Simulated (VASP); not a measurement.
A run of VASP 6.6.1:

INCAR

```
ALGO = Normal
DIPOL = 0.5 0.5 0.500
EDIFF = 1E-6
ENCUT = 520
GGA = PE
GGA_COMPAT = False
IDIPOL = 3
ISIF = 2
ISMEAR = 0
LASPH = True
LCHARG = True
LDIPOL = True
LELF = True
LREAL = False
LVACPOTAV = True
LVHAR = True
LWAVE = False
NBANDS = 33
NELM = 120
NELMDL = -8
PREC = Accurate
SIGMA = 0.03
```

File KPOINTS:

```
k-points
0
Gamma
  12 12 1
```

POSCAR

```
HC5
1.0
    2.5255209497      0.0000000000      0.0000000000
   -1.2627605250      2.1871653648      0.0000000000
    0.0000000000      0.0000000000     25.0438272256
C H
10 2
Direct
    1.0000000000      0.0000000000      0.3250301931
    0.6666670000      0.3333330000      0.3456172328
    0.6666670000      0.3333330000      0.4073703397
    0.3333330000      0.6666670000      0.4279533733
    0.3333330000      0.6666670000      0.4897104862
    0.0000000000      0.0000000000      0.5102935198
    0.0000000000      0.0000000000      0.5720466267
    0.6666670000      0.3333330000      0.5926336664
    0.6666670000      0.3333330000      0.6543867732
    0.3333330000      0.6666670000      0.6749698069
    0.3333330000      0.6666670000      0.7204900059
    1.0000000000      0.0000000000      0.2795099941
```

Potentials or basis: VASP PAW PBE potentials, release 64 (C, H).

Command:

```bash
$ cat potpaw_PBE.64/C/POTCAR potpaw_PBE.64/H/POTCAR > POTCAR
$ mpirun -np 1 vasp_std > vasp.out
```

Hardware: 1 thread of Intel(R) Xeon(R) Processor (Emerald Rapids), with other jobs on the host.

**Question.** Estimate the wall time of this run.

**Answer.** Run time: 3 min on 1 thread of Intel(R) Xeon(R) Processor (Emerald Rapids), on a shared host, peak memory 0.28 GiB. Counts: scf iterations 26, k points 19.
